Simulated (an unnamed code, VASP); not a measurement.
WS2 in VASP and in the unnamed code

```
W S
1.0
     3.18295    0.00000    0.00000
    -1.59148    2.75652    0.00000
     0.00000    0.00000   28.53222
W S
3 6
Direct
  0.66667 0.33333 0.43436
  0.66667 0.33333 0.88553
  0.00000 0.00000 0.65929
  0.66667 0.33333 0.60463
  0.00000 0.00000 0.37971
  0.00000 0.00000 0.83085
  0.66667 0.33333 0.71395
  0.00000 0.00000 0.48903
  0.00000 0.00000 0.94019
```

Alike in both runs: task relaxation of cell and atoms; functional PBEsol; k mesh 10 × 10 × 1; occupations fermi-dirac, width 0.05 eV; no spin polarisation.

|  | VASP | unnamed code |
| --- | --- | --- |
| version | VASP 6.6.1 | unnamed code |
| potentials or method | VASP PAW PBE potentials, release 64 (W_sv, S) | unnamed-code PAW |
| plane-wave cutoff (eV) | 600 | 420 |
| valence electrons in the cell | 78 | 78 |

The unnamed code gave:

| Item | Value |
| --- | --- |
| gap on the k mesh at the Fermi level, each at its own relaxed structure (eV) | 1.41 |
| relaxed volume (Å³/atom) | 27.01 |
| relaxed length of the cell vector where the two differ most in proportion (Å) | 28.365 |

Task: Which values does VASP return?

Result: gap on the k mesh at the Fermi level, each at its own relaxed structure (eV): 1.43; relaxed volume (Å³/atom): 26.90; relaxed length of the cell vector where the two differ most in proportion (Å): 28.228.

VASP's potentials were made for PBE, not for PBEsol.

Neither program's run includes spin-orbit coupling. Noted on the unnamed code's run: the plane-wave basis is chosen anew once the cell has moved, so the energies of steps on either side of that aren't comparable.

Run times:

|  | VASP | unnamed code |
| --- | --- | --- |
| wall time | not given | 23 s |
| run on | 1 core | 4 threads |
| processor | Intel Xeon Platinum 8488C (Sapphire Rapids) | Arm Neoverse V2 |
| launch command | `mpirun -np 1 vasp_std > vasp.out` | `dft run input.yaml --threads 4 --pin off --max-ram 11264MiB --backend cpu --events-out ev --progress --plain --runs-dir out` |

Each time is that of a single run on a shared host, so it is rough. The unnamed code's time covers its whole relaxation, of 5 steps. The unnamed code was a development build. These times show the scale of the cost.
